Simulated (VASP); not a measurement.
# C2O (antifluorite type) (Fm-3m) in VASP: notebook

The runs below take C2O (antifluorite type) through single point, with PBE.

All numbers are computed with VASP 6.6.1; they aren't measurements. Logs are shortened: lines on timing, memory, paths and dates and some standing lists are left out, and cuts for length are marked.

## (1) The cell of the first run

The structure is cubic, space group Fm-3m (No. 225). The conventional cell has a = 4.753 Å, b = 4.753 Å, c = 4.753 Å, α = 90.00°, β = 90.00°, γ = 90.00°. C (site symmetry -43m) has 4 O at 2.06 Å and 6 C at 2.38 Å within 2.7 Å. Within 2.7 Å of O (site symmetry m-3m) lie 8 C at 2.06 Å.

## (2) Single point, PBE

File INCAR:

```
SYSTEM = C2O
ALGO     = Normal         ! electronic algorithm
EDIFF    = 1E-6           ! SCF threshold, eV
ENCUT    = 520            ! plane-wave cutoff, eV
GGA      = PE             ! functional
ISIF     = 2              ! what is computed and relaxed
ISMEAR   = -1             ! smearing method
LASPH    = .TRUE.         ! aspherical terms in the spheres
LCHARG   = .FALSE.        ! write CHGCAR
LREAL    = .FALSE.        ! projectors in reciprocal space
LWAVE    = .FALSE.        ! write WAVECAR
NBANDS   = 14             ! bands
NELM     = 60             ! most SCF steps
PREC     = Accurate       ! precision mode
SIGMA    = 0.06122561905347299 ! smearing width, eV
```

File KPOINTS:

```
k-points
0
G
  39 39 39
  0 0 0
```

File POSCAR:

```
C2O
1.0
    0.0000000000      2.3763233058      2.3763233058
    2.3763233058      0.0000000000      2.3763233058
    2.3763233058      2.3763233058      0.0000000000
C O
2 1
Direct
    0.2500000000      0.2500000000      0.2500000000
    0.7500000000      0.7500000000      0.7500000000
    0.0000000000      0.0000000000      0.0000000000
```

Potentials or basis: VASP PAW PBE potentials, release 64 (C, O).

Launch:

```sh
$ cat potpaw_PBE.64/C/POTCAR potpaw_PBE.64/O/POTCAR > POTCAR
$ mpirun -np 1 vasp_std > vasp.out
```

OUTCAR:

```text
SYSTEM = C2O
   EDIFF = 1E-6
   ENCUT = 520
   GGA = PE
   ISIF = 2
   ISMEAR = -1
   LASPH = .TRUE.
   LREAL = .FALSE.
   NELM = 60
   PREC = Accurate

 ion  position               nearest neighbor table
   1  0.250  0.250  0.250-
   2  0.750  0.750  0.750-
   3  0.000  0.000  0.000-

  LATTYP: Found a face centered cubic cell.
 ALAT       =     4.7526466116

  Lattice vectors:

 A1 = (   0.0000000000,   2.3763233058,   2.3763233058)
 A2 = (   2.3763233058,   0.0000000000,   2.3763233058)
 A3 = (   2.3763233058,   2.3763233058,   0.0000000000)

Analysis of symmetry for initial positions (statically):
=====================================================================
 Subroutine PRICEL returns:
 Original cell was already a primitive cell.

 Routine SETGRP: Setting up the symmetry group for a
 face centered cubic supercell.

 Subroutine GETGRP returns: Found 48 space group operations
 (whereof 48 operations were pure point group operations)
 out of a pool of 48 trial point group operations.

The static configuration has the point symmetry O_h .

Analysis of symmetry for dynamics (positions and initial velocities):
=====================================================================
 Subroutine PRICEL returns:
 Original cell was already a primitive cell.

 Routine SETGRP: Setting up the symmetry group for a
 face centered cubic supercell.

 Subroutine GETGRP returns: Found 48 space group operations
 (whereof 48 operations were pure point group operations)
 out of a pool of 48 trial point group operations.

The dynamic configuration has the point symmetry O_h .

 Subroutine INISYM returns: Found 48 space group operations
 (whereof 48 operations are pure point group operations),
 and found     1 'primitive' translations

----------------------------------------------------------------------------------------

                                     Primitive cell

  volume of cell :      26.8378

  direct lattice vectors                    reciprocal lattice vectors
     0.000000000  2.376323306  2.376323306    -0.210409080  0.210409080  0.210409080
     2.376323306  0.000000000  2.376323306     0.210409080 -0.210409080  0.210409080
     2.376323306  2.376323306  0.000000000     0.210409080  0.210409080 -0.210409080

  length of vectors
     3.360628648  3.360628648  3.360628648     0.364439217  0.364439217  0.364439217

  position of ions in fractional coordinates (direct lattice)
     0.250000000  0.250000000  0.250000000
     0.750000000  0.750000000  0.750000000
     0.000000000  0.000000000  0.000000000

  ion indices of the primitive-cell ions
   primitive index   ion index
                 1           1
                 2           2
                 3           3

----------------------------------------------------------------------------------------

 KPOINTS: k-points

Automatic generation of k-mesh.
 Grid dimensions read from file:
 generate k-points for:   39   39   39

 Generating k-lattice:

  Cartesian coordinates                     Fractional coordinates (reciprocal lattice)
    -0.005395105  0.005395105  0.005395105     0.025641026  0.000000000  0.000000000
     0.005395105 -0.005395105  0.005395105     0.000000000  0.025641026  0.000000000
     0.005395105  0.005395105 -0.005395105     0.000000000  0.000000000  0.025641026

  Length of vectors
     0.009344595  0.009344595  0.009344595

  Shift w.r.t. Gamma in fractional coordinates (k-lattice)
     0.000000000  0.000000000  0.000000000

 Subroutine IBZKPT returns following result:
 ===========================================

 Found   1540 irreducible k-points:

 Following reciprocal coordinates:
            Coordinates               Weight
  0.000000  0.000000  0.000000      1.000000
  0.025641  0.000000  0.000000      8.000000
  0.051282  0.000000  0.000000      8.000000
  0.076923  0.000000  0.000000      8.000000
  0.102564  0.000000  0.000000      8.000000
  0.128205  0.000000  0.000000      8.000000
[... 16 lines left out ...]
  0.076923  0.025641  0.000000     24.000000
  0.102564  0.025641  0.000000     24.000000
 [... further k-points ...]
   k-points           NKPTS =   1540   k-points in BZ     NKDIM =   1540   number of bands    NBANDS=     14
   number of dos      NEDOS =    301   number of ions     NIONS =      3
   total plane-waves  NPLWV =  21952
   dimension x,y,z NGX =    28 NGY =   28 NGZ =   28
   dimension x,y,z NGXF=    56 NGYF=   56 NGZF=   56
   ions per type =               2   1
   NGX,Y,Z   is equivalent  to a cutoff of  13.85, 13.85, 13.85 a.u.
   NGXF,Y,Z  is equivalent  to a cutoff of  27.70, 27.70, 27.70 a.u.
 SYSTEM =  C2O
   PREC   = accura    normal or accurate (medium, high low for compatibility)
   ISTART =      0    job   : 0-new  1-cont  2-samecut
   ICHARG =      2    charge: 1-file 2-atom 10-const
   ISPIN  =      1    spin polarized calculation?
   LNONCOLLINEAR =      F non collinear calculations
   LSORBIT =      F    spin-orbit coupling
   LASPH  =      T    aspherical Exc in radial PAW
   ENCUT  =  520.0 eV  38.22 Ry    6.18 a.u.   6.25  6.25  6.25*2*pi/ulx,y,z
   NELM   =     60;   NELMIN=  2; NELMDL= -5     # of ELM steps
   EDIFF  = 0.1E-05   stopping-criterion for ELM
   LREAL  =      F    real-space projection
[... 7 lines left out ...]
   TEBEG  =    0.0;   TEEND  =   0.0 temperature during run
   PSTRESS=    0.0 pullay stress
   NELECT =      14.0000    total number of electrons
   NUPDOWN=      -1.0000    fix difference up-down
   EMIN   =  10.00;   EMAX   =-10.00  energy-range for DOS
   EFERMI =   0.00;   METHOD = LEGACY
   ISMEAR =    -1;   SIGMA  =   0.06  broadening in eV -4-tet -1-fermi 0-gaus
   EFERMI_NEDOS =   21; number of points for ismear=-14 and -15
   IALGO  =     38    algorithm
   IMIX   =      4    mixing-type and parameters
     AMIX     =   0.40;   BMIX     =  1.00
     AMIX_MAG =   1.60;   BMIX_MAG =  1.00
  volume/ion in A,a.u.               =       8.95        60.37
  Fermi-wavevector in a.u.,A,eV,Ry     =   1.317858  2.490391 23.629918  1.736750
  Thomas-Fermi vector in A             =   2.447869
   LORBIT       =      0    0 simple, 1 ext, 2 COOP (PROOUT), +10 PAW based schemes
   GGA     = PE    functional components
   LHFCALC =     F    Hartree Fock is set to
   AEXX    =    0.0000 exact exchange contribution
   IVDW    =     0    specifies the selected vdW correction
   LEPSILON=     F    determine dielectric tensor
   LRPA    =     F    only Hartree local field effects (RPA)
 non-spin polarized calculation
  energy-cutoff  :      520.00
  volume of cell :       26.84
 maximum number of plane-waves:       745
 NGX is ok and might be reduce to    28

 number of electron      13.9999998 magnetization

 Free energy of the ion-electron system (eV)
  ---------------------------------------------------
  ext. energy  EPLUGINS =         0.00000000
  ---------------------------------------------------
  free energy    TOTEN  =       -11.66684519 eV

  energy without entropy =      -11.63677118  energy(sigma->0) =      -11.65180818

 E-fermi :   4.6250     XC(G=0): -11.4029

 val. band max:        4.6243914942   @ k =   0.4103   0.1538   0.0769
 cond. band min:       4.6250270424   @ k =  -0.2051   0.2051   0.0256
 fundamental gap:      0.0006355482
 Fermi energy:         4.6249777555

 k-point     1 :       0.0000    0.0000    0.0000
  band No.  band energies     occupation
      1     -16.3950      2.00000
      2      -4.8472      2.00000
      3      -0.0275      2.00000
      4      -0.0275      2.00000
      5      -0.0275      2.00000
      6       0.3431      2.00000
      7       2.9702      2.00000
      8       2.9702      2.00000
      9       2.9702      2.00000
     10       8.5530      0.00000
     11       8.5530      0.00000
     12       8.5530      0.00000
     13      19.2605      0.00000
     14      20.2414      0.00000

 k-point     2 :       0.0256    0.0000    0.0000
  band No.  band energies     occupation
      1     -16.3892      2.00000
      2      -4.8641      2.00000
      3      -0.0440      2.00000
      4      -0.0382      2.00000
      5      -0.0382      2.00000
      6       0.3048      2.00000
      7       2.9852      2.00000
      8       2.9852      2.00000
      9       3.0489      2.00000
     10       8.5421      0.00000
     11       8.5421      0.00000
     12       8.5451      0.00000
     13      19.2468      0.00000
     14      20.2674      0.00000

 k-point     3 :       0.0513    0.0000    0.0000
  band No.  band energies     occupation
      1     -16.3718      2.00000
      2      -4.9141      2.00000
      3      -0.1520      2.00000
      4      -0.0694      2.00000
      5      -0.0694      2.00000
      6       0.2718      2.00000
      7       3.0291      2.00000
      8       3.0291      2.00000
      9       3.2605      2.00000
     10       8.5099      0.00000
     11       8.5099      0.00000
     12       8.5219      0.00000
     13      19.2056      0.00000
     14      20.3438      0.00000
[... 324 lines left out ...]
 k-point    23 :       0.0769    0.0256    0.0000
  band No.  band energies     occupation
      1     -16.3488      2.00000
      2      -4.9789      2.00000
      3      -0.3372      2.00000
      4      -0.1607      2.00000
      5      -0.0182      2.00000
      6       0.2567      2.00000
      7       3.0810      2.00000
      8       3.1248      2.00000
      9       3.4782      2.00000
     10       8.3435      0.00000
     11       8.5391      0.00000
     12       8.5476      0.00000
     13      19.1501      0.00000
     14      20.3936      0.00000

 k-point    24 :       0.1026    0.0256    0.0000
  band No.  band energies     occupation
      1     -16.3128      2.00000
      2      -5.0782      2.00000
      3      -0.6299      2.00000
      4      -0.2321      2.00000
      5      -0.0645      2.00000
      6       0.3655      2.00000
      7       3.1549      2.00000
      8       3.2171      2.00000
      9       3.8025      2.00000
     10       8.2485      0.00000
     11       8.4980      0.00000
     12       8.5167      0.00000
     13      19.0634      0.00000
     14      20.5296      0.00000

 [... further k-points ...]

------------------------ aborting loop because EDIFF is reached ----------------------------------------

  FORCE on cell =-STRESS in cart. coord.  units (eV):
  Direction    XX          YY          ZZ          XY          YZ          ZX
  --------------------------------------------------------------------------------------
  -------------------------------------------------------------------------------------
  Total        1.2706281      1.2706281      1.2706281      0.0000000      0.0000000      0.0000000
  in kB       75.8546959     75.8546959     75.8546959      0.0000000      0.0000000      0.0000000
  external PRESSURE =      75.8546959 kB  Pullay stress =       0.0000000 kB

 VOLUME and BASIS-vectors are now :
 -----------------------------------------------------------------------------
  energy-cutoff  :      520.00
  volume of cell :       26.84
      direct lattice vectors                 reciprocal lattice vectors
     0.000000000  2.376323306  2.376323306    -0.210409080  0.210409080  0.210409080
     2.376323306  0.000000000  2.376323306     0.210409080 -0.210409080  0.210409080
     2.376323306  2.376323306  0.000000000     0.210409080  0.210409080 -0.210409080

 POSITION                                       TOTAL-FORCE (eV/Angst)
 -----------------------------------------------------------------------------------
      1.18816      1.18816      1.18816        -0.000000     -0.000000     -0.000000
      3.56448      3.56448      3.56448         0.000000      0.000000     -0.000000
      0.00000      0.00000      0.00000         0.000000      0.000000      0.000000
 -----------------------------------------------------------------------------------
    total drift:                               -0.000000     -0.000000      0.000000

  FREE ENERGIE OF THE ION-ELECTRON SYSTEM (eV)
  ---------------------------------------------------
  free  energy   TOTEN  =       -11.6668451868 eV

  energy  without entropy=      -11.6367711754  energy(sigma->0) =      -11.65180818
```

Run time: 15 min. Hardware: 1 thread of Intel Xeon 8259CL, shared host; peak memory 0.58 GiB.

What came out:

* Free energy: -11.6668 eV
* Pressure: 7.6 GPa
* Band gap on the k mesh: zero (bands 7 and 8 overlap by 2.29 eV)

Levels at points of the mesh, in eV from the Fermi level:
```tsv
k point	band 5	band 6	band 7	band 8	band 9	band 10
(0.00, 0.00, 0.00)	-4.65	-4.28	-1.65	-1.65	-1.65	3.93
```

Caveat: the cell stands under pressure.

## (3) Single point, PBE

This run uses another cell than the first one, of 9.14 Å³/atom.

File INCAR:

```
PREC = Accurate
ENCUT = 520
EDIFF = 1E-7
ISMEAR = -1
SIGMA = 0.06122561905347299
LREAL = F
LASPH = T
NELM = 100
ALGO = Normal
ISIF = 2
LWAVE = F
LCHARG = T
GGA = PE
LELF = T
LVHAR = T
NBANDS = 14
```

File KPOINTS:

```
Automatic mesh
0
Gamma
  39 39 39
```

File POSCAR:

```
C2O
1.0
    0.0000000000      2.3930585284      2.3930585284
    2.3930585284      0.0000000000      2.3930585284
    2.3930585284      2.3930585284      0.0000000000
C O
2 1
Direct
    0.2500000000      0.2500000000      0.2500000000
    0.7500000000      0.7500000000      0.7500000000
    0.0000000000      0.0000000000      0.0000000000
```

Potentials or basis: VASP PAW PBE potentials, release 64 (C, O).

Launch:

```sh
$ cat potpaw_PBE.64/C/POTCAR potpaw_PBE.64/O/POTCAR > POTCAR
$ mpirun -np 1 vasp_std > vasp.out
```

Wall time 18 min (1 thread of Intel Xeon 8259CL, shared host); peak memory 0.58 GiB.

The run converged. Its results:

- Free energy: -11.6896 eV
- Pressure: 4.8 GPa
- Band gap on the k mesh: zero (bands 7 and 8 overlap by 2.22 eV)

Levels at points of the mesh, in eV from the Fermi level:
| k point | band 5 | band 6 | band 7 | band 8 | band 9 | band 10 |
| --- | --- | --- | --- | --- | --- | --- |
| (0.00, 0.00, 0.00) | -4.55 | -4.42 | -1.61 | -1.61 | -1.61 | 3.84 |

Caveat: the cell stands under pressure.
